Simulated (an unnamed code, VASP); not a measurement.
# Two plane-wave programs on Si2As2O

```xyz
5
Lattice="-2.5733 2.5733 3.2534 2.5733 -2.5733 3.2534 2.5733 2.5733 -3.2534" Properties=species:S:1:pos:R:3 pbc="T T T"
Si    2.5733    0.0000    1.6267
Si    0.0000    2.5733    1.6267
As    0.0000    0.0000    1.9159
As    0.0000    0.0000    4.5910
O     0.0000    0.0000    0.0000
```

Change from the starting cell: species swapped into the PrAs2Pd2 type (I4/mmm, No. 139).

Alike in both runs: functional PBE; k mesh 10 × 10 × 10; occupations gaussian, width 0.1 eV; no spin polarisation.

The unnamed code relaxed the structure, and its values are those at the end. VASP's run is a single point on that final structure, the one shown.

```csv
,VASP,unnamed code
version,VASP 6.6.1,unnamed code
potentials or method,"VASP PAW PBE potentials, release 64 (Si, As, O)","scalar-relativistic, plane waves, PAW"
plane-wave cutoff (eV),520,420
valence electrons in the cell,24,44
```

The unnamed code gave:

| Item | Value |
| --- | --- |
| gap on the k mesh at the Fermi level (eV) | none |
| pressure (GPa) | 0.0 |
| rms of the force components (eV/Å) | 0.001 |

Problem. Estimate VASP's values.

Solution. gap on the k mesh at the Fermi level (eV): none; pressure (GPa): 0.2; rms of the force components (eV/Å): 0.021.

A gap of «none» marks a metal or a gap that the smearing closes. VASP's potentials hold 24 valence electrons a cell and the unnamed code's 44, so a difference there can come from the potentials and not from the codes.

Run times:

- unnamed code: 154 s of wall time on 1 thread of an Intel Xeon at 2.5 GHz (Skylake/Cascade Lake), started by `dft run input.yaml --threads 1 --pin off --max-ram 2560MiB --backend cpu --events-out ev --progress --plain --runs-dir out`.

Each time is that of a single run on a shared host, so it is rough. The unnamed code's time covers its whole relaxation, of 6 steps. The unnamed code was a development build.
